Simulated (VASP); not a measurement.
Input of a VASP 6.6.1 run:

The input INCAR:

```
PREC     = Accurate       # precision mode
ENCUT    = 520            # plane-wave cutoff, eV
EDIFF    = 1E-7           # SCF threshold, eV
ISMEAR   = -1             # smearing method
SIGMA    = 0.01           # smearing width, eV
LREAL    = Auto         
LASPH    = True           # aspherical terms in the spheres
NELM     = 200            # most SCF steps
ALGO     = Normal         # electronic algorithm
ISIF     = 2              # what is computed and relaxed
LWAVE    = False          # write WAVECAR
LCHARG   = False          # write CHGCAR
ISPIN    = 2              # spin polarisation
MAGMOM   = 0.03 0 0 0.03 0 0 0 0 0 0 0 0.03 0 0 0 0.04 0.01 0.01 0.01 0.01 0.02 0.02 0.01 0.01 0.02 0.01 0.02 0.01 0.01 0.02 0.02 # initial moments
LORBIT   = 11             # projections on sites
NUPDOWN  = 1.0            # fixed moment
LMAXMIX  = 6              # l up to which the mixer works
GGA      = PE             # functional
IBRION   = 2              # ionic algorithm
NSW      = 90             # ionic steps
EDIFFG   = -0.02          # ionic threshold
NELECT   = 129.0        
GGA_COMPAT= False        
NELMIN   = 4
```

KPOINTS

```
Automatic mesh
0
Gamma
  1 1 1
  0.25 0.25 0.25
```

POSCAR

```
LaSi15C15
1.0
   -4.3797050000      4.3797050000     -4.3797050000
    4.3797050000      4.3797050000      4.3797050000
    4.3797050000     -4.3797050000     -4.3797050000
Si La C
15 1 15
Direct
    0.0000000000      0.0000000000      0.7500000000
    0.0000000000      0.2500000000      0.5000000000
    0.0000000000      0.5000000000      0.2500000000
    0.0000000000      0.7500000000      0.0000000000
    0.2500000000      0.0000000000      0.5000000000
    0.2500000000      0.5000000000      0.0000000000
    0.2500000000      0.7500000000      0.7500000000
    0.5000000000      0.0000000000      0.2500000000
    0.5000000000      0.2500000000      0.0000000000
    0.5000000000      0.5000000000      0.7500000000
    0.5000000000      0.7500000000      0.5000000000
    0.7500000000      0.0000000000      0.0000000000
    0.7500000000      0.2500000000      0.7500000000
    0.7500000000      0.5000000000      0.5000000000
    0.7500000000      0.7500000000      0.2500000000
    0.2500000000      0.2500000000      0.2500000000
    0.0000000000      0.2500000000      0.7500000000
    0.0000000000      0.5000000000      0.5000000000
    0.0000000000      0.7500000000      0.2500000000
    0.2500000000      0.0000000000      0.7500000000
    0.2500000000      0.2500000000      0.5000000000
    0.2500000000      0.5000000000      0.2500000000
    0.2500000000      0.7500000000      0.0000000000
    0.5000000000      0.0000000000      0.5000000000
    0.5000000000      0.2500000000      0.2500000000
    0.5000000000      0.5000000000      0.0000000000
    0.5000000000      0.7500000000      0.7500000000
    0.7500000000      0.0000000000      0.2500000000
    0.7500000000      0.2500000000      0.0000000000
    0.7500000000      0.5000000000      0.7500000000
    0.7500000000      0.7500000000      0.5000000000
```

Potentials or basis: VASP PAW PBE potentials, release 64 (Si, La, C).

Launch:

```sh
$ cat potpaw_PBE.64/Si/POTCAR potpaw_PBE.64/La/POTCAR potpaw_PBE.64/C/POTCAR > POTCAR
$ mpirun -np 1 vasp_std > vasp.out
```

Problem. Estimate the energy gained by relaxing.

Solution. 194.1 meV/atom.

Forces on the atoms (eV/Å):
```
Si   0.008 -0.001 -0.008
Si   0.002 -0.008  0.006
Si   0.002 -0.006  0.008
Si   0.008  0.008  0.001
Si  -0.006 -0.008 -0.002
Si  -0.006  0.002  0.008
Si  -0.003  0.002 -0.002
Si  -0.008 -0.006 -0.002
Si  -0.008  0.002  0.006
Si  -0.003 -0.002  0.003
Si  -0.003 -0.003  0.002
Si  -0.001  0.008 -0.008
Si   0.002  0.002  0.003
Si  -0.002 -0.003  0.003
Si   0.002 -0.003 -0.002
La   0.002  0.002 -0.002
C   -0.008 -0.001  0.007
C    0.002 -0.003  0.003
C   -0.008 -0.007  0.001
C   -0.007 -0.001  0.008
C    0.008  0.015 -0.008
C    0.008  0.008 -0.015
C   -0.007 -0.008  0.001
C   -0.003 -0.003 -0.002
C    0.015  0.008 -0.008
C   -0.003  0.002  0.003
C    0.002  0.008 -0.008
C   -0.001 -0.007  0.008
C   -0.001 -0.008  0.007
C    0.008  0.008 -0.002
C    0.008  0.002 -0.008
```

Caveat: the k points lie up to 1.01 Å⁻¹ apart, too coarse for converged energies, forces and pressures; the cell carries a net charge on a neutralising background, which shifts energy and pressure; the total moment is fixed, so each spin has its own Fermi level and the state may be an excited one.

The PBE relaxation behind this (31 atoms in its input) took 1.7 h (wall time) on one MPI rank of Intel Xeon 8259CL. The host was shared, so the time is rough.
